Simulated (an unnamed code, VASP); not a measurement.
# LiBr: VASP beside the unnamed code

Contents of INCAR:

```
PREC     = Accurate       # precision mode
ENCUT    = 750            # plane-wave cutoff, eV
EDIFF    = 1E-6           # SCF threshold, eV
ISMEAR   = 0              # smearing method
SIGMA    = 0.01           # smearing width, eV
LREAL    = F              # projectors in reciprocal space
LASPH    = T              # aspherical terms in the spheres
NELM     = 120            # most SCF steps
ALGO     = Normal         # electronic algorithm
ISIF     = 2              # what is computed and relaxed
LWAVE    = F              # write WAVECAR
LCHARG   = F              # write CHGCAR
GGA      = PE             # functional
NBANDS   = 12             # bands
GGA_COMPAT= F
```

The input KPOINTS:

```
regular mesh
0
Gamma
  3 3 3
```

Contents of POSCAR:

```
LiBr
1.0
    0.0000000000      2.7506500000      2.7506500000
    2.7506500000      0.0000000000      2.7506500000
    2.7506500000      2.7506500000      0.0000000000
Li Br
1 1
Direct
    0.0196940277      0.0027484818     -0.0005634548
    0.4982894924      0.4997612820      0.5000489396
```

Input for the unnamed code:

```yaml
crystal:
  lattice:
    - [0.0, 2.75065, 2.75065]
    - [2.75065, 0.0, 2.75065]
    - [2.75065, 2.75065, 0.0]
  atoms:
    - { symbol: Li, position: [0.019694027718366834, 0.0027484817638657884, -0.0005634547657736004] }
    - { symbol: Br, position: [0.4982894924458572, 0.49976128201803904, 0.5000489395671157] }
basis:
  ecutwfc: 450.0
kpoints:
  mp_grid:
    grid: [3, 3, 3]
hamiltonian:
  xc: pbe
scf:
  occupations:
    method: fixed
output:
  forces: true
```

Alike in both runs: task single point; functional PBE; k mesh 3 × 3 × 3; no spin polarisation.

```csv
,VASP,unnamed code
version,VASP 6.6.1,unnamed code
potentials or method,"VASP PAW PBE potentials, release 64 (Li_sv, Br), cutoff 750 eV","plane waves, PAW"
occupations,"gaussian, width 0.01 eV",fixed
valence electrons in the cell,10,10
```

```tsv
	VASP	unnamed code	unnamed code less VASP
rms of the force components (eV/Å)	0.022	0.022	+0.0002
```

Atom by atom the forces differ by 0.000 eV/Å (rms over components).

The k mesh is coarse, so the values compare programs but aren't converged.
